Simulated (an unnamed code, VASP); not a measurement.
TiC in VASP and in the unnamed code

The input INCAR:

```
SYSTEM = TiC
PREC     = Accurate       ! precision mode
ENCUT    = 520            ! plane-wave cutoff, eV
EDIFF    = 1E-6           ! SCF threshold, eV
ISMEAR   = 0              ! smearing method
SIGMA    = 0.15           ! smearing width, eV
LREAL    = .FALSE.        ! projectors in reciprocal space
LASPH    = .TRUE.         ! aspherical terms in the spheres
NELM     = 60             ! most SCF steps
ALGO     = Normal         ! electronic algorithm
ISIF     = 2              ! what is computed and relaxed
LWAVE    = .FALSE.        ! write WAVECAR
LCHARG   = .FALSE.        ! write CHGCAR
GGA      = PE             ! functional
NBANDS   = 15             ! bands
```

File KPOINTS:

```
Automatic mesh
0
G
  24 24 24
  0 0 0
```

The input POSCAR:

```
TiC
1.0
    0.0000000000      2.2747846019      2.0581384493
    2.2747846019      0.0000000000      2.0581384493
    2.2747846019      2.2747846019      0.0000000000
Ti C
1 1
Direct
    0.0000000000      0.0000000000      0.0000000000
    0.5000000000      0.5000000000      0.5000000000
```

Input for the unnamed code:

```yaml
crystal:
  lattice:
    - [0.0, 2.2747846019, 2.0581384493]
    - [2.2747846019, 0.0, 2.0581384493]
    - [2.2747846019, 2.2747846019, 0.0]
  atoms:
    - { symbol: Ti, position: [0.0, 0.0, 0.0] }
    - { symbol: C, position: [0.5, 0.5, 0.5] }
basis:
  ecutwfc: 420
kpoints:
  mp_grid: { grid: [24, 24, 24] }
hamiltonian:
  xc: pbe
scf:
  occupations: { method: gaussian, width: 0.15 }
output:
  forces: true
  stress: true
  eigenvalues: true
```

Change from the starting cell: strain +0.050 along x and y, -0.050 along z, atoms carried along.

Alike in both runs: task single point; functional PBE; k mesh 24 × 24 × 24; occupations gaussian, width 0.15 eV; no spin polarisation.

|  | VASP | unnamed code |
| --- | --- | --- |
| version | VASP 6.6.1 | unnamed code |
| potentials or method | VASP PAW PBE potentials, release 64 (Ti_sv, C) | scalar-relativistic, plane waves, PAW |
| plane-wave cutoff (eV) | 520 | 420 |
| valence electrons in the cell | 16 | 16 |

VASP gave:

- gap on the k mesh at the Fermi level (eV): none
- pressure (GPa): -6.0
- traceless stress, the component that is largest in VASP (GPa): 25.84

Task: Which values does the unnamed code return?

Result: gap on the k mesh at the Fermi level (eV): none; pressure (GPa): -6.1; traceless stress, the component that is largest in VASP (GPa): 25.68.

A gap of «none» marks a metal or a gap that the smearing closes.

Cost of the runs:

- unnamed code: 6.5 s of wall time on 2 threads of an Intel Xeon Platinum 8488C (Sapphire Rapids), started by `dft run input.yaml --threads 2 --pin off --max-ram 5120MiB --backend cpu --events-out ev --progress --plain --runs-dir out`.

Each run was timed once on a shared host, so it is rough. A run may also have computed things that aren't shown. The unnamed code was a development build. These times show the scale of the cost.
